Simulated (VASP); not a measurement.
Set up this calculation in VASP 6.6.1, as the native input.

- Task: single point
- Functional: r2SCAN
- Potentials or basis: VASP PAW PBE potentials, release 64 (Re, S)
- Cutoff: 660 eV
- k mesh: 5 × 5 × 5
- Occupations: gaussian, width 0.022 eV
- Spin: no spin polarisation
- Hubbard terms: Re d U = 4.0 eV
- Dipole correction: no
- Further INCAR settings: ALGO = Normal; EDIFF = 1e-06; NBANDS = 17

Crystal: Re2S.

```
Re S
1.0
     0.00000    3.23841    3.23841
     3.23841    0.00000    3.23841
     3.23841    3.23841    0.00000
Re S
2 1
Cartesian
  1.6192 1.6192 1.6192
  4.8576 4.8576 4.8576
  0.0000 0.0000 0.0000
```

The input as run:

POSCAR

```
Re2S
1.0
    0.0000000000      3.2384100000      3.2384100000
    3.2384100000      0.0000000000      3.2384100000
    3.2384100000      3.2384100000      0.0000000000
Re S
2 1
Direct
    0.2500000000      0.2500000000      0.2500000000
    0.7500000000      0.7500000000      0.7500000000
    0.0000000000      0.0000000000      0.0000000000
```

INCAR.step1

```
  PREC = Accurate
  ENCUT = 660
  ISMEAR = 0
  SIGMA = 0.022
  LREAL = False
  LASPH = True
  NELM = 200
  LMAXMIX = 4
  LDAU = True
  LDAUTYPE = 2
  LDAUL = 2 -1
  LDAUU = 4 0
  LDAUJ = 0 0
  NBANDS = 17
  GGA = PE
  ALGO = Normal
  EDIFF = 1E-5
  LWAVE = True
  LCHARG = False
  GGA_COMPAT = False
```

INCAR.step2

```
  PREC = Accurate
  ENCUT = 660
  EDIFF = 1E-6
  ISMEAR = 0
  SIGMA = 0.022
  LREAL = False
  LASPH = True
  NELM = 200
  ALGO = Normal
  ISIF = 2
  LWAVE = False
  LCHARG = False
  LMAXMIX = 4
  LDAU = True
  LDAUTYPE = 2
  LDAUL = 2 -1
  LDAUU = 4 0
  LDAUJ = 0 0
  LDAUPRINT = 1
  METAGGA = R2SCAN
  LMIXTAU = True
  NBANDS = 17
  ISTART = 1
  GGA_COMPAT = False
```

KPOINTS

```
Automatic mesh
0
Gamma
  5 5 5
```

Potentials or basis: VASP PAW PBE potentials, release 64 (Re, S).

Command:

```sh
$ cat potpaw_PBE.64/Re/POTCAR potpaw_PBE.64/S/POTCAR > POTCAR
$ cp INCAR.step1 INCAR
$ mpirun -np 1 vasp_std > vasp.out
$ cp INCAR.step2 INCAR
$ mpirun -np 1 vasp_std > vasp.out
```

It gave:

```
Pressure               : -39.9 GPa
Band gap on the k mesh : zero (bands 10 and 11 overlap by 1.28 eV)
```

Caveat: the cell stands under tension; the PAW data sets were made with another functional, which shifts forces and pressure a little; spin-orbit coupling is left out, which moves the levels of the heavy elements; U without spin polarisation on a metal has little footing.

It took 4.3 min on 1 thread of Intel Xeon 8481C, on a shared host, peak memory 0.26 GiB.
